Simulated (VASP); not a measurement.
# Mg (P6_3/mmc) in VASP: relaxation of cell and atoms with PBEsol

Aim: the relaxation of cell and atoms of Mg with PBEsol.

Program: VASP 6.6.1. These are calculated values, not measurements. Logs are shortened: lines on timing, memory, paths and dates and some standing lists are left out, and cuts for length are marked.

## 1. The cell of the first run

It takes space group P6_3/mmc (No. 194, hexagonal). The conventional cell has a = 3.179 Å, b = 3.179 Å, c = 10.215 Å, α = 90.00°, β = 90.00°, γ = 120.00°. Mg (site symmetry -3m) has 12 Mg at 3.14 to 3.18 Å within 4.1 Å. Within 4.1 Å of Mg (site symmetry -6m2) lie 12 Mg at 3.14 to 3.18 Å.

## 2. Relaxation of cell and atoms, PBEsol

Contents of INCAR:

```
PREC = Accurate
ENCUT = 600
EDIFF = 1E-7
ISMEAR = 0
SIGMA = 0.1
LREAL = F
LASPH = T
NELM = 60
ALGO = Fast
ISIF = 3
LWAVE = F
LCHARG = F
GGA = PS
IBRION = 2
NSW = 80
EDIFFG = -0.01
```

Contents of KPOINTS:

```
regular mesh
0
Gamma
  18 18 4
```

Contents of POSCAR:

```
Mg
1.0
    3.1785170103      0.0000000000      0.0000000000
   -1.5892585052      2.7526764773      0.0000000000
    0.0000000000      0.0000000000     10.2145102759
Mg
4
Direct
    0.0000000000      0.0000000000      0.0000000000
    0.3333333333      0.6666666667      0.2500000000
    0.0000000000      0.0000000000      0.5000000000
    0.6666666667      0.3333333333      0.7500000000
```

Potentials or basis: VASP PAW PBE potentials, release 64 (Mg).

The run is started by

```bash
$ cat potpaw_PBE.64/Mg/POTCAR > POTCAR
$ mpirun -np 1 vasp_std > vasp.out
```

OUTCAR:

```text
PREC = Accurate
   ENCUT = 600
   EDIFF = 1E-7
   ISMEAR = 0
   LREAL = F
   LASPH = T
   NELM = 60
   ISIF = 3
   GGA = PS
   IBRION = 2
   NSW = 80
   EDIFFG = -0.01

 ion  position               nearest neighbor table
   1  0.000  0.000  0.000-   2 3.14   4 3.14   4 3.14   2 3.14   4 3.14   2 3.14
   2  0.333  0.667  0.250-   1 3.14   3 3.14   1 3.14   3 3.14   1 3.14   3 3.14
   3  0.000  0.000  0.500-   2 3.14   4 3.14   4 3.14   2 3.14   4 3.14   2 3.14
   4  0.667  0.333  0.750-   1 3.14   3 3.14   1 3.14   3 3.14   1 3.14   3 3.14

  LATTYP: Found a hexagonal cell.
 ALAT       =     3.1785170103
 C/A-ratio  =     3.2136088128

  Lattice vectors:

 A1 = (   3.1785170103,   0.0000000000,   0.0000000000)
 A2 = (  -1.5892585052,   2.7526764773,   0.0000000000)
 A3 = (   0.0000000000,   0.0000000000,  10.2145102759)

Analysis of symmetry for initial positions (statically):
=====================================================================
 Subroutine PRICEL returns:
 Original cell was already a primitive cell.

 Routine SETGRP: Setting up the symmetry group for a
 hexagonal supercell.

 Subroutine GETGRP returns: Found 24 space group operations
 (whereof 12 operations were pure point group operations)
 out of a pool of 24 trial point group operations.

The static configuration has the point symmetry D_3d.
 The point group associated with its full space group is D_6h.

Analysis of symmetry for dynamics (positions and initial velocities):
=====================================================================
 Subroutine PRICEL returns:
 Original cell was already a primitive cell.

 Routine SETGRP: Setting up the symmetry group for a
 hexagonal supercell.

 Subroutine GETGRP returns: Found 24 space group operations
 (whereof 12 operations were pure point group operations)
 out of a pool of 24 trial point group operations.

The dynamic configuration has the point symmetry D_3d.
 The point group associated with its full space group is D_6h.

 Subroutine INISYM returns: Found 24 space group operations
 (whereof 12 operations are pure point group operations),
 and found     1 'primitive' translations

----------------------------------------------------------------------------------------

                                     Primitive cell

  volume of cell :      89.3711

  direct lattice vectors                    reciprocal lattice vectors
     3.178517010  0.000000000  0.000000000     0.314612128  0.181641397  0.000000000
    -1.589258505  2.752676477  0.000000000     0.000000000  0.363282793  0.000000000
     0.000000000  0.000000000 10.214510276     0.000000000  0.000000000  0.097899946

  length of vectors
     3.178517010  3.178517010 10.214510276     0.363282793  0.363282793  0.097899946

  position of ions in fractional coordinates (direct lattice)
     0.000000000  0.000000000  0.000000000
     0.333333333  0.666666667  0.250000000
     0.000000000  0.000000000  0.500000000
     0.666666667  0.333333333  0.750000000

  ion indices of the primitive-cell ions
   primitive index   ion index
                 1           1
                 2           2
                 3           3
                 4           4

----------------------------------------------------------------------------------------

 KPOINTS: regular mesh

Automatic generation of k-mesh.
 Grid dimensions read from file:
 generate k-points for:   18   18    4

 Generating k-lattice:

  Cartesian coordinates                     Fractional coordinates (reciprocal lattice)
     0.017478452  0.010091189  0.000000000     0.055555556 -0.000000000  0.000000000
     0.000000000  0.020182377  0.000000000     0.000000000  0.055555556  0.000000000
     0.000000000  0.000000000  0.024474986     0.000000000  0.000000000  0.250000000

  Length of vectors
     0.020182377  0.020182377  0.024474986

  Shift w.r.t. Gamma in fractional coordinates (k-lattice)
     0.000000000  0.000000000  0.000000000

 Subroutine IBZKPT returns following result:
 ===========================================

 Found    111 irreducible k-points:

 Following reciprocal coordinates:
            Coordinates               Weight
  0.000000  0.000000  0.000000      1.000000
  0.055556  0.000000  0.000000      6.000000
  0.111111  0.000000  0.000000      6.000000
  0.166667  0.000000  0.000000      6.000000
  0.222222  0.000000  0.000000      6.000000
  0.277778  0.000000  0.000000      6.000000
[... 16 lines left out ...]
  0.333333  0.111111  0.000000     12.000000
  0.388889  0.111111  0.000000     12.000000
 [... further k-points ...]
   k-points           NKPTS =    111   k-points in BZ     NKDIM =    111   number of bands    NBANDS=      8
   number of dos      NEDOS =    301   number of ions     NIONS =      4
   total plane-waves  NPLWV =  65856
   dimension x,y,z NGX =    28 NGY =   28 NGZ =   84
   dimension x,y,z NGXF=    56 NGYF=   56 NGZF=  168
   ions per type =               4
   NGX,Y,Z   is equivalent  to a cutoff of  14.64, 14.64, 13.67 a.u.
   NGXF,Y,Z  is equivalent  to a cutoff of  29.29, 29.29, 27.34 a.u.
 SYSTEM =  unknown system
   PREC   = accura    normal or accurate (medium, high low for compatibility)
   ISTART =      0    job   : 0-new  1-cont  2-samecut
   ICHARG =      2    charge: 1-file 2-atom 10-const
   ISPIN  =      1    spin polarized calculation?
   LNONCOLLINEAR =      F non collinear calculations
   LSORBIT =      F    spin-orbit coupling
   LASPH  =      T    aspherical Exc in radial PAW
   ENCUT  =  600.0 eV  44.10 Ry    6.64 a.u.   6.35  6.35 20.40*2*pi/ulx,y,z
   NELM   =     60;   NELMIN=  2; NELMDL= -5     # of ELM steps
   EDIFF  = 0.1E-06   stopping-criterion for ELM
   LREAL  =      F    real-space projection
   EDIFFG = -.1E-01   stopping-criterion for IOM
   NSW    =     80    number of steps for IOM
   IBRION =      2    ionic relax: 0-MD 1-quasi-New 2-CG
   NFREE  =      1    steps in history (QN), initial steepest desc. (CG)
   ISIF   =      3    stress and relaxation
   ISYM   =      2    0-nonsym 1-usesym 2-fastsym
   POTIM  = 0.5000    time-step for ionic-motion
   TEBEG  =    0.0;   TEEND  =   0.0 temperature during run
   PSTRESS=    0.0 pullay stress
   NELECT =       8.0000    total number of electrons
   NUPDOWN=      -1.0000    fix difference up-down
   EMIN   =  10.00;   EMAX   =-10.00  energy-range for DOS
   EFERMI =   0.00;   METHOD = LEGACY
   ISMEAR =     0;   SIGMA  =   0.10  broadening in eV -4-tet -1-fermi 0-gaus
   EFERMI_NEDOS =   21; number of points for ismear=-14 and -15
   IALGO  =     68    algorithm
   IMIX   =      4    mixing-type and parameters
     AMIX     =   0.40;   BMIX     =  1.00
     AMIX_MAG =   1.60;   BMIX_MAG =  1.00
  volume/ion in A,a.u.               =      22.34       150.78
  Fermi-wavevector in a.u.,A,eV,Ry     =   0.732328  1.383900  7.296866  0.536305
  Thomas-Fermi vector in A             =   1.824764
   LORBIT       =      0    0 simple, 1 ext, 2 COOP (PROOUT), +10 PAW based schemes
   GGA     = PS    functional components
   LHFCALC =     F    Hartree Fock is set to
   AEXX    =    0.0000 exact exchange contribution
   IVDW    =     0    specifies the selected vdW correction
   LEPSILON=     F    determine dielectric tensor
   LRPA    =     F    only Hartree local field effects (RPA)
 conjugate gradient relaxation of ions
 non-spin polarized calculation
 RMM-DIIS sequential band-by-band and
 Gauss-broadening in eV      SIGMA  =   0.10
  energy-cutoff  :      600.00
  volume of cell :       89.37
 maximum number of plane-waves:      3010
 NGX is ok and might be reduce to    28

--------------------------------------- Ionic step        1  -------------------------------------------

 number of electron       8.0000000 magnetization

 Free energy of the ion-electron system (eV)
  ---------------------------------------------------
  ext. energy  EPLUGINS =         0.00000000
  ---------------------------------------------------
  free energy    TOTEN  =        -6.87466464 eV

  energy without entropy =       -6.86457407  energy(sigma->0) =       -6.86961935

------------------------ aborting loop because EDIFF is reached ----------------------------------------

  FORCE on cell =-STRESS in cart. coord.  units (eV):
  Direction    XX          YY          ZZ          XY          YZ          ZX
  --------------------------------------------------------------------------------------
  -------------------------------------------------------------------------------------
  Total        0.1882050      0.1882050      0.1990379     -0.0000000      0.0000000     -0.0000000
  in kB        3.3739949      3.3739949      3.5681996     -0.0000000      0.0000000     -0.0000000
  external PRESSURE =       3.4387298 kB  Pullay stress =       0.0000000 kB
[... 61 lines left out ...]
  energy  without entropy=       -6.8653172132  energy(sigma->0) =       -6.87039789

--------------------------------------- Ionic step        3  -------------------------------------------

 number of electron       8.0000000 magnetization

 Free energy of the ion-electron system (eV)
  ---------------------------------------------------
  ext. energy  EPLUGINS =         0.00000000
  ---------------------------------------------------
  free energy    TOTEN  =        -6.87552376 eV

  energy without entropy =       -6.86534080  energy(sigma->0) =       -6.87043228

 E-fermi :   2.6886     XC(G=0):  -8.5905

 val. band max:        2.6763677039   @ k =   0.5000   0.0000   0.2500
 cond. band min:       2.6962828473   @ k =   0.3889   0.1667   0.2500
 fundamental gap:      0.0199151434
 Fermi energy:         2.6886240843

 k-point     1 :       0.0000    0.0000    0.0000
  band No.  band energies     occupation
      1      -4.3215      2.00000
      2      -2.8953      2.00000
      3      -2.8944      2.00000
      4       1.0233      2.00000
      5       1.5429      2.00000
      6       7.9154      0.00000
      7       7.9264      0.00000
      8      13.6373      0.00000
[... 243 lines left out ...]
 k-point    24 :       0.3889    0.1111    0.0000
  band No.  band energies     occupation
      1      -0.3160      2.00000
      2       1.0208      2.00000
      3       1.0300      2.00000
      4       1.7639      2.00000
      5       3.1561      0.00000
      6       3.1779      0.00000
      7       4.7809      0.00000
      8       5.4435      0.00000

 [... further k-points ...]

------------------------ aborting loop because EDIFF is reached ----------------------------------------

  FORCE on cell =-STRESS in cart. coord.  units (eV):
  Direction    XX          YY          ZZ          XY          YZ          ZX
  --------------------------------------------------------------------------------------
  -------------------------------------------------------------------------------------
  Total       -0.0024688     -0.0024688     -0.0020455      0.0000000     -0.0000000      0.0000000
  in kB       -0.0438562     -0.0438562     -0.0363368      0.0000000     -0.0000000      0.0000000
  external PRESSURE =      -0.0413498 kB  Pullay stress =       0.0000000 kB
[... 19 lines left out ...]
  FREE ENERGIE OF THE ION-ELECTRON SYSTEM (eV)
  ---------------------------------------------------
  free  energy   TOTEN  =        -6.8755237617 eV

  energy  without entropy=       -6.8653408006  energy(sigma->0) =       -6.87043228

 reached required accuracy - stopping structural energy minimisation
```

Wall time 2.1 min (1 thread of Intel Xeon Platinum 8259CL at 2.50GHz (Skylake/Cascade Lake), shared host); peak memory 0.3 GiB.

Results:

```
Free energy                           : -6.8755 eV
Relaxed volume                        : 22.55 Å³/atom
Relaxed cell                          : a = 3.188 Å, b = 3.188 Å, c = 10.247 Å, α = 90.00°, β = 90.00°, γ = 120.00°
Space group after relaxing (to 0.1 Å) : P6_3/mmc (No. 194)
Energy gained by relaxing             : 0.2 meV/atom
Ionic steps                           : 3
Pressure after relaxing               : 0.0 GPa
Band gap on the k mesh                : zero (bands 4 and 5 overlap by 2.14 eV)
```

Step by step:
| step | energy change (eV) | largest force (eV/Å) | pressure (GPa) | volume (Å³) |
| --- | --- | --- | --- | --- |
| 1 | 0.0000 | 0.0000 | 0.34 | 89.37 |
| 2 | -0.0008 | 0.0000 | 0.08 | 89.99 |
| 3 | -0.0009 | 0.0000 | 0.00 | 90.19 |

Final structure:
```
Mg
1.0
     3.18804    0.00000    0.00000
    -1.59402    2.76092    0.00000
     0.00000    0.00000   10.24686
Mg
4
Direct
  0.00000 0.00000 0.00000
  0.33333 0.66667 0.25000
  0.00000 0.00000 0.50000
  0.66667 0.33333 0.75000
```

Caveat: the PAW data sets were made with another functional, which shifts forces and pressure a little.
